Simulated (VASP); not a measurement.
# Si (P6_3/mmc) in VASP: settings compared

Aim: see how the results for Si move with the level of theory and the settings. Levels: r2SCAN, HSE06, PBE0. Tasks: single point.

Everything below comes from runs of VASP 6.6.1. Logs are shortened: lines on timing, memory, paths and dates and some standing lists are left out, and cuts for length are marked.

## (1) The cell of the first run

It takes space group P6_3/mmc (No. 194, hexagonal). Conventional cell: a = 3.832 Å, b = 3.832 Å, c = 6.341 Å, α = 90.00°, β = 90.00°, γ = 120.00°. Within 3.1 Å of Si (site symmetry 3m) lie 4 Si at 2.35 to 2.37 Å.

This isn't the form of Si at room conditions, which is diamond.

## (2) Single point, r2SCAN

File POSCAR:

```
Si
1.0
    3.8321295590      0.0000000000      0.0000000000
   -1.9160647795      3.3187215487      0.0000000000
    0.0000000000      0.0000000000      6.3412168605
Si
4
Direct
    0.3333333333      0.6666666667      0.0005609409
    0.6666666667      0.3333333333      0.5005609409
    0.3333333333      0.6666666667      0.3744390591
    0.6666666667      0.3333333333      0.8744390591
```

File INCAR.step1:

```
SYSTEM = Si
ALGO     = Normal         ! electronic algorithm
EDIFF    = 1E-4           ! SCF threshold, eV
ENCUT    = 520            ! plane-wave cutoff, eV
GGA      = PE             ! functional
ISMEAR   = 0              ! smearing method
LASPH    = .TRUE.         ! aspherical terms in the spheres
LCHARG   = .FALSE.        ! write CHGCAR
LREAL    = .FALSE.        ! projectors in reciprocal space
LWAVE    = .TRUE.         ! write WAVECAR
NBANDS   = 16             ! bands
NELM     = 80             ! most SCF steps
PREC     = Accurate       ! precision mode
SIGMA    = 0.01           ! smearing width, eV
```

File INCAR.step2:

```
SYSTEM = Si
ALGO     = Normal         ! electronic algorithm
EDIFF    = 1E-6           ! SCF threshold, eV
ENCUT    = 520            ! plane-wave cutoff, eV
ISIF     = 2              ! what is computed and relaxed
ISMEAR   = 0              ! smearing method
ISTART   = 1            
LASPH    = .TRUE.         ! aspherical terms in the spheres
LCHARG   = .FALSE.        ! write CHGCAR
LMIXTAU  = .TRUE.       
LREAL    = .FALSE.        ! projectors in reciprocal space
LWAVE    = .FALSE.        ! write WAVECAR
METAGGA  = R2SCAN         ! meta-GGA
NBANDS   = 16             ! bands
NELM     = 80             ! most SCF steps
PREC     = Accurate       ! precision mode
SIGMA    = 0.01           ! smearing width, eV
```

File KPOINTS:

```
k-points
0
G
  6 6 2
  0 0 0
```

Potentials or basis: VASP PAW PBE potentials, release 64 (Si).

On the command line:

```
> cat potpaw_PBE.64/Si/POTCAR > POTCAR
> cp INCAR.step1 INCAR
> mpirun -np 1 vasp_std > vasp.out
> cp INCAR.step2 INCAR
> mpirun -np 1 vasp_std > vasp.out
```

OUTCAR:

```text
SYSTEM = Si
   EDIFF = 1E-6
   ENCUT = 520
   ISIF = 2
   ISMEAR = 0
   ISTART = 1
   LASPH = .TRUE.
   LREAL = .FALSE.
   METAGGA = R2SCAN
   NELM = 80
   PREC = Accurate

 ion  position               nearest neighbor table
   1  0.333  0.667  0.001-   4 2.35   4 2.35   4 2.35   3 2.37
   2  0.667  0.333  0.501-   3 2.35   3 2.35   3 2.35   4 2.37
   3  0.333  0.667  0.374-   2 2.35   2 2.35   2 2.35   1 2.37
   4  0.667  0.333  0.874-   1 2.35   1 2.35   1 2.35   2 2.37

  LATTYP: Found a hexagonal cell.
 ALAT       =     3.8321295590
 C/A-ratio  =     1.6547501234

  Lattice vectors:

 A1 = (   3.8321295590,   0.0000000000,   0.0000000000)
 A2 = (  -1.9160647795,   3.3187215487,   0.0000000000)
 A3 = (   0.0000000000,   0.0000000000,   6.3412168605)

Analysis of symmetry for initial positions (statically):
=====================================================================
 Subroutine PRICEL returns:
 Original cell was already a primitive cell.

 Routine SETGRP: Setting up the symmetry group for a
 hexagonal supercell.

 Subroutine GETGRP returns: Found 24 space group operations
 (whereof  6 operations were pure point group operations)
 out of a pool of 24 trial point group operations.

The static configuration has the point symmetry C_3v.
 The point group associated with its full space group is D_6h.

Analysis of symmetry for dynamics (positions and initial velocities):
=====================================================================
 Subroutine PRICEL returns:
 Original cell was already a primitive cell.

 Routine SETGRP: Setting up the symmetry group for a
 hexagonal supercell.

 Subroutine GETGRP returns: Found 24 space group operations
 (whereof  6 operations were pure point group operations)
 out of a pool of 24 trial point group operations.

The dynamic configuration has the point symmetry C_3v.
 The point group associated with its full space group is D_6h.

 Subroutine INISYM returns: Found 24 space group operations
 (whereof  6 operations are pure point group operations),
 and found     1 'primitive' translations

----------------------------------------------------------------------------------------

                                     Primitive cell

  volume of cell :      80.6461

  direct lattice vectors                    reciprocal lattice vectors
     3.832129559  0.000000000  0.000000000     0.260951511  0.150660425  0.000000000
    -1.916064780  3.318721549  0.000000000     0.000000000  0.301320851  0.000000000
     0.000000000  0.000000000  6.341216861     0.000000000  0.000000000  0.157698439

  length of vectors
     3.832129559  3.832129559  6.341216861     0.301320851  0.301320851  0.157698439

  position of ions in fractional coordinates (direct lattice)
     0.333333333  0.666666667  0.000560941
     0.666666667  0.333333333  0.500560941
     0.333333333  0.666666667  0.374439059
     0.666666667  0.333333333  0.874439059

  ion indices of the primitive-cell ions
   primitive index   ion index
                 1           1
                 2           2
                 3           3
                 4           4

----------------------------------------------------------------------------------------

 KPOINTS: k-points

Automatic generation of k-mesh.
 Grid dimensions read from file:
 generate k-points for:    6    6    2

 Generating k-lattice:

  Cartesian coordinates                     Fractional coordinates (reciprocal lattice)
     0.043491919  0.025110071  0.000000000     0.166666667 -0.000000000  0.000000000
     0.000000000  0.050220142  0.000000000     0.000000000  0.166666667  0.000000000
     0.000000000  0.000000000  0.078849219     0.000000000  0.000000000  0.500000000

  Length of vectors
     0.050220142  0.050220142  0.078849219

  Shift w.r.t. Gamma in fractional coordinates (k-lattice)
     0.000000000  0.000000000  0.000000000

 Subroutine IBZKPT returns following result:
 ===========================================

 Found     14 irreducible k-points:

 Following reciprocal coordinates:
            Coordinates               Weight
  0.000000  0.000000  0.000000      1.000000
  0.166667 -0.000000  0.000000      6.000000
  0.333333  0.000000  0.000000      6.000000
  0.500000  0.000000  0.000000      3.000000
  0.166667  0.166667  0.000000      6.000000
  0.333333  0.166667  0.000000     12.000000
  0.333333  0.333333  0.000000      2.000000
  0.000000  0.000000  0.500000      1.000000
  0.166667 -0.000000  0.500000      6.000000
  0.333333  0.000000  0.500000      6.000000
  0.500000  0.000000  0.500000      3.000000
  0.166667  0.166667  0.500000      6.000000
  0.333333  0.166667  0.500000     12.000000
  0.333333  0.333333  0.500000      2.000000
   k-points           NKPTS =     14   k-points in BZ     NKDIM =     14   number of bands    NBANDS=     16
   number of dos      NEDOS =    301   number of ions     NIONS =      4
   total plane-waves  NPLWV =  43200
[... 27 lines left out ...]
   NUPDOWN=      -1.0000    fix difference up-down
   EMIN   =  10.00;   EMAX   =-10.00  energy-range for DOS
   EFERMI =   0.00;   METHOD = LEGACY
   ISMEAR =     0;   SIGMA  =   0.01  broadening in eV -4-tet -1-fermi 0-gaus
   EFERMI_NEDOS =   21; number of points for ismear=-14 and -15
   IALGO  =     38    algorithm
   IMIX   =      4    mixing-type and parameters
     AMIX     =   0.40;   BMIX     =  1.00
     AMIX_MAG =   1.60;   BMIX_MAG =  1.00
  volume/ion in A,a.u.               =      20.16       136.06
  Fermi-wavevector in a.u.,A,eV,Ry     =   0.954817  1.804343 12.404107  0.911676
  Thomas-Fermi vector in A             =   2.083599
   LORBIT       =      0    0 simple, 1 ext, 2 COOP (PROOUT), +10 PAW based schemes
   METAGGA = R2SCAN    functional components
   LHFCALC =     F    Hartree Fock is set to
   AEXX    =    0.0000 exact exchange contribution
   IVDW    =     0    specifies the selected vdW correction
   LEPSILON=     F    determine dielectric tensor
   LRPA    =     F    only Hartree local field effects (RPA)
 non-spin polarized calculation
 Gauss-broadening in eV      SIGMA  =   0.01
  energy-cutoff  :      520.00
  volume of cell :       80.65
 maximum number of plane-waves:      2208
 NGX is ok and might be reduce to    30

 number of electron      16.0000000 magnetization

 Free energy of the ion-electron system (eV)
  ---------------------------------------------------
  ext. energy  EPLUGINS =         0.00000000
  ---------------------------------------------------
  free energy    TOTEN  =       -35.04205645 eV

  energy without entropy =      -35.04205645  energy(sigma->0) =      -35.04205645

 E-fermi :   6.0244     XC(G=0):  -9.8214

 val. band max:        5.9412765951   @ k =   0.0000   0.0000   0.0000
 cond. band min:       6.5630540096   @ k =   0.5000   0.0000   0.0000
 fundamental gap:      0.6217774146
 Fermi energy:         6.0243608499

 k-point     1 :       0.0000    0.0000    0.0000
  band No.  band energies     occupation
      1      -6.8203      2.00000
      2      -4.4276      2.00000
      3      -1.5839      2.00000
      4       4.3371      2.00000
      5       4.3371      2.00000
      6       5.5610      2.00000
[... 8 lines left out ...]
     15      10.3907      0.00000
     16      12.2152      0.00000

 k-point     2 :       0.1667   -0.0000    0.0000
  band No.  band energies     occupation
      1      -6.4821      2.00000
      2      -4.0807      2.00000
      3      -1.4314      2.00000
      4       2.4252      2.00000
      5       3.7645      2.00000
      6       4.0509      2.00000
[... 8 lines left out ...]
     15      11.5942      0.00000
     16      11.9569      0.00000

 k-point     3 :       0.3333    0.0000    0.0000
  band No.  band energies     occupation
      1      -5.5174      2.00000
      2      -3.0816      2.00000
      3      -1.7257      2.00000
      4       0.8345      2.00000
      5       1.3823      2.00000
      6       3.0090      2.00000
[... 8 lines left out ...]
     15      13.4869      0.00000
     16      13.4935      0.00000
[... 172 lines left out ...]
 k-point    13 :       0.3333    0.1667    0.5000
  band No.  band energies     occupation
      1      -3.9008      2.00000
      2      -3.9008      2.00000
      3      -1.1938      2.00000
      4      -1.1938      2.00000
      5       2.1872      2.00000
      6       2.1872      2.00000
[... 8 lines left out ...]
     15      13.1921      0.00000
     16      13.1921      0.00000

 k-point    14 :       0.3333    0.3333    0.5000
  band No.  band energies     occupation
      1      -3.2025      2.00000
      2      -3.2025      2.00000
      3      -1.7869      2.00000
      4      -1.7869      2.00000
      5       1.2681      2.00000
      6       1.2681      2.00000
[... 8 lines left out ...]
     15      12.6399      0.00000
     16      12.6399      0.00000

------------------------ aborting loop because EDIFF is reached ----------------------------------------

  FORCE on cell =-STRESS in cart. coord.  units (eV):
  Direction    XX          YY          ZZ          XY          YZ          ZX
  --------------------------------------------------------------------------------------
  -------------------------------------------------------------------------------------
  Total       -0.0314546     -0.0314546     -0.1518074     -0.0000000      0.0000000      0.0000000
  in kB       -0.6249011     -0.6249011     -3.0159214     -0.0000000      0.0000000      0.0000000
  external PRESSURE =      -1.4219079 kB  Pullay stress =       0.0000000 kB

 VOLUME and BASIS-vectors are now :
 -----------------------------------------------------------------------------
  energy-cutoff  :      520.00
  volume of cell :       80.65
      direct lattice vectors                 reciprocal lattice vectors
     3.832129559  0.000000000  0.000000000     0.260951511  0.150660425  0.000000000
    -1.916064780  3.318721549  0.000000000     0.000000000  0.301320851  0.000000000
     0.000000000  0.000000000  6.341216861     0.000000000  0.000000000  0.157698439

 POSITION                                       TOTAL-FORCE (eV/Angst)
 -----------------------------------------------------------------------------------
     -0.00000      2.21248      0.00356        -0.000000      0.000000     -0.038724
      1.91606      1.10624      3.17417         0.000000     -0.000000     -0.038724
     -0.00000      2.21248      2.37440        -0.000000      0.000000      0.038724
      1.91606      1.10624      5.54501         0.000000     -0.000000      0.038724
 -----------------------------------------------------------------------------------
    total drift:                               -0.000000      0.000000     -0.000000

  FREE ENERGIE OF THE ION-ELECTRON SYSTEM (eV)
  ---------------------------------------------------
  free  energy   TOTEN  =       -35.0420564507 eV

  energy  without entropy=      -35.0420564507  energy(sigma->0) =      -35.04205645
```

It took 77 s on 1 thread of Intel Xeon Platinum 8259CL at 2.50GHz (Skylake/Cascade Lake), shared host; peak memory 0.2 GiB.

What came out:

```yaml
Free_energy: -35.0421 eV
Pressure: -0.1 GPa
Largest_force: 0.039 eV/Å
Band_gap_on_the_k_mesh: 0.62 eV (least direct gap 1.38 eV)
```

Forces on the atoms (eV/Å):
```
Si   0.000  0.000 -0.039
Si   0.000  0.000 -0.039
Si   0.000  0.000  0.039
Si   0.000  0.000  0.039
```

Stress tensor (GPa, compression positive):
```
-0.06  0.00  0.00
 0.00 -0.06  0.00
 0.00  0.00 -0.30
```

Caveat: the k points lie up to 0.50 Å⁻¹ apart; the PAW data sets were made with another functional, which shifts forces and pressure a little. A k mesh can miss the band edges.

## (3) Single point, r2SCAN

POSCAR is that of step 2.

File INCAR.step1:

```
SYSTEM = Si
  ALGO = Normal
  EDIFF = 1E-4
  ENCUT = 520
  GGA = PE
  ISMEAR = 0
  LASPH = .TRUE.
  LCHARG = .FALSE.
  LREAL = .FALSE.
  LWAVE = .TRUE.
  NBANDS = 16
  NELM = 60
  PREC = Accurate
  SIGMA = 0.01
```

File INCAR.step2:

```
SYSTEM = Si
  ALGO = Normal
  EDIFF = 1E-6
  ENCUT = 520
  ISIF = 2
  ISMEAR = 0
  ISTART = 1
  LASPH = .TRUE.
  LCHARG = .FALSE.
  LMIXTAU = .TRUE.
  LREAL = .FALSE.
  LWAVE = .FALSE.
  METAGGA = R2SCAN
  NBANDS = 16
  NELM = 60
  PREC = Accurate
  SIGMA = 0.01
```

File KPOINTS:

```
k-points
0
G
  6 6 4
  0 0 0
```

Potentials or basis: VASP PAW PBE potentials, release 64 (Si).

On the command line:

```
> cat potpaw_PBE.64/Si/POTCAR > POTCAR
> cp INCAR.step1 INCAR
> mpirun -np 1 vasp_std > vasp.out
> cp INCAR.step2 INCAR
> mpirun -np 1 vasp_std > vasp.out
```

Wall time 2.2 min (1 thread of Intel Xeon Platinum 8259CL at 2.50GHz (Skylake/Cascade Lake), shared host); peak memory 0.2 GiB.

The run converged. Its results:

* Free energy: -35.0251 eV
* Pressure: -0.2 GPa
* Largest force: 0.009 eV/Å
* Band gap on the k mesh: 0.62 eV (least direct gap 1.38 eV)

Forces in eV/Å, atoms in the order of the input:
```
Si   0.000  0.000 -0.009
Si   0.000  0.000 -0.009
Si   0.000  0.000  0.009
Si   0.000  0.000  0.009
```

Stress tensor (GPa, compression positive):
```
-0.10  0.00  0.00
 0.00 -0.10  0.00
 0.00  0.00 -0.33
```

Levels at points of the mesh, in eV from the valence-band top:
| k point | band 5 | band 6 | band 7 | band 8 | band 9 | band 10 | band 11 | band 12 |
| --- | --- | --- | --- | --- | --- | --- | --- | --- |
| (0.00, 0.00, 0.00) | -1.60 | -0.38 | 0.00 | 0.00 | 1.38 | 2.17 | 2.17 | 2.55 |
| (0.50, 0.00, 0.00) | -4.86 | -3.22 | -3.10 | -1.53 | 0.62 | 2.65 | 3.23 | 3.35 |
| (0.00, 0.00, 0.50) | -0.98 | -0.98 | -0.98 | -0.98 | 2.15 | 2.15 | 3.21 | 3.21 |
| (0.50, 0.00, 0.50) | -2.58 | -2.58 | -2.55 | -2.55 | 1.15 | 1.15 | 1.90 | 1.90 |

Caveat: the PAW data sets were made with another functional, which shifts forces and pressure a little.

## (4) Single point, HSE06

POSCAR is that of step 3.

File INCAR.step1:

```
SYSTEM = Si
PREC = Accurate
ENCUT = 520
EDIFF = 1E-5
ISMEAR = 0
SIGMA = 0.01
LREAL = .False.
LASPH = .True.
NELM = 80
ALGO = Normal
ISIF = 2
LWAVE = .True.
GGA = PE
NBANDS = 16
```

File INCAR.step2:

```
SYSTEM = Si
PREC = Accurate
ENCUT = 520
EDIFF = 1E-6
ISMEAR = 0
SIGMA = 0.01
LREAL = .False.
LASPH = .True.
NELM = 80
ALGO = Normal
ISIF = 2
LWAVE = .False.
LCHARG = .True.
GGA = PE
LHFCALC = .True.
HFSCREEN = 0.2079
PRECFOCK = Normal
LELF = .True.
LVHAR = .True.
ISTART = 1
NBANDS = 16
```

File KPOINTS:

```
regular mesh
0
Gamma
  6 6 2
  0 0 0
```

On the command line:

```
> cat potpaw_PBE.64/Si/POTCAR > POTCAR
> cp INCAR.step1 INCAR
> mpirun -np 1 vasp_std > vasp.out
> cp INCAR.step2 INCAR
> mpirun -np 1 vasp_std > vasp.out
```

Wall time 19 min (1 thread of Intel Xeon Platinum 8259CL at 2.50GHz (Skylake/Cascade Lake), shared host); peak memory 0.3 GiB.

Results (log left out):

| Quantity | Value |
| --- | --- |
| Free energy | -25.0541 eV |
| Pressure | -0.5 GPa |
| Largest force | 0.048 eV/Å |
| Band gap on the k mesh | 0.99 eV (least direct gap 1.70 eV) |

Forces on the atoms (eV/Å):
```
Si   0.000  0.000 -0.048
Si   0.000  0.000 -0.048
Si   0.000  0.000  0.048
Si   0.000  0.000  0.048
```

Stress tensor (GPa, compression positive):
```
-0.40  0.00  0.00
 0.00 -0.40  0.00
 0.00  0.00 -0.80
```

Levels at points of the mesh, in eV from the valence-band top:
```tsv
k point	band 5	band 6	band 7	band 8	band 9	band 10	band 11	band 12
(0.00, 0.00, 0.00)	-1.66	-0.38	0.00	0.00	1.70	2.72	2.72	3.09
(0.50, 0.00, 0.00)	-5.10	-3.34	-3.19	-1.58	0.99	3.08	3.64	3.89
(0.00, 0.00, 0.50)	-1.00	-1.00	-1.00	-1.00	2.53	2.53	3.76	3.76
(0.50, 0.00, 0.50)	-2.67	-2.67	-2.64	-2.64	1.52	1.52	2.30	2.30
```

Caveat: the k points lie up to 0.50 Å⁻¹ apart; the PAW data sets were made with another functional, which shifts forces and pressure a little. A k mesh can miss the band edges.

## (5) Single point, PBE0

POSCAR is that of step 4.

File INCAR.step1:

```
SYSTEM = Si
  PREC = Accurate
  ENCUT = 520
  EDIFF = 1E-5
  ISMEAR = 0
  SIGMA = 0.01
  LREAL = .FALSE.
  LASPH = .TRUE.
  NELM = 80
  ALGO = Normal
  ISIF = 2
  LWAVE = .TRUE.
  LCHARG = .FALSE.
  GGA = PE
  NBANDS = 16
```

File INCAR.step2:

```
SYSTEM = Si
  PREC = Accurate
  ENCUT = 520
  EDIFF = 1E-6
  ISMEAR = 0
  SIGMA = 0.01
  LREAL = .FALSE.
  LASPH = .TRUE.
  NELM = 80
  ALGO = Normal
  ISIF = 2
  LWAVE = .FALSE.
  LCHARG = .FALSE.
  GGA = PE
  LHFCALC = .TRUE.
  AEXX = 0.25
  PRECFOCK = Normal
  ISTART = 1
  NBANDS = 16
```

File KPOINTS:

```
regular mesh
0
G
  6 6 2
  0 0 0
```

On the command line:

```
> cat potpaw_PBE.64/Si/POTCAR > POTCAR
> cp INCAR.step1 INCAR
> mpirun -np 1 vasp_std > vasp.out
> cp INCAR.step2 INCAR
> mpirun -np 1 vasp_std > vasp.out
```

It took 20 min on 1 thread of Intel Xeon Platinum 8259CL at 2.50GHz (Skylake/Cascade Lake), shared host; peak memory 0.21 GiB.

The run converged. Its results:

- Free energy: -27.1279 eV
- Pressure: -0.7 GPa
- Largest force: 0.048 eV/Å
- Band gap on the k mesh: 1.66 eV (least direct gap 2.38 eV)

Forces in eV/Å, atoms in the order of the input:
```
Si   0.000  0.000 -0.048
Si   0.000  0.000 -0.048
Si   0.000  0.000  0.048
Si   0.000  0.000  0.048
```

Stress tensor (GPa, compression positive):
```
-0.63  0.00  0.00
 0.00 -0.63  0.00
 0.00  0.00 -0.91
```

Levels at points of the mesh, in eV from the valence-band top:
```
           k point  band 4  band 5  band 6  band 7  band 8  band 9  band 10  band 11  band 12  band 13
(0.00, 0.00, 0.00)   -1.66   -1.66   -0.38    0.00    0.00    2.38     3.41     3.41     3.81     5.15
(0.50, 0.00, 0.00)   -6.68   -5.17   -3.37   -3.23   -1.60    1.66     3.77     4.35     4.61     6.08
(0.00, 0.00, 0.50)   -4.69   -1.00   -1.00   -1.00   -1.00    3.21     3.21     4.46     4.46     4.46
(0.50, 0.00, 0.50)   -8.11   -2.71   -2.71   -2.67   -2.67    2.20     2.20     3.00     3.00     7.32
```

Caveat: the k points lie up to 0.50 Å⁻¹ apart; the PAW data sets were made with another functional, which shifts forces and pressure a little. A k mesh can miss the band edges.

## (6) Overview

| level | k mesh | grid for exact exchange (PRECFOCK) | share of exact exchange | screening parameter | gap on the mesh (eV) | pressure (GPa) | largest force (eV/Å) |
| --- | --- | --- | --- | --- | --- | --- | --- |
| r2SCAN | 6 × 6 × 2 | - | - | - | 0.62 | -0.1 | 0.04 |
| r2SCAN | 6 × 6 × 4 | - | - | - | 0.62 | -0.2 | 0.01 |
| HSE06 | 6 × 6 × 2 | Normal | 0.25 | 0.2079 1/Å | 0.99 | -0.5 | 0.05 |
| PBE0 | 6 × 6 × 2 | Normal | 0.25 | - | 1.66 | -0.7 | 0.05 |

Alike in all rows: task single point; potentials or basis VASP PAW PBE potentials, release 64 (Si); no spin polarisation; cell as given; cutoff (eV) 520; smearing gaussian 0.01 eV.

Caveats: some runs use coarse meshes; the PAW data sets were made with another functional, which shifts forces and pressure a little.

Total energies depend on the potentials used, so only differences within one code and one set of settings carry meaning.
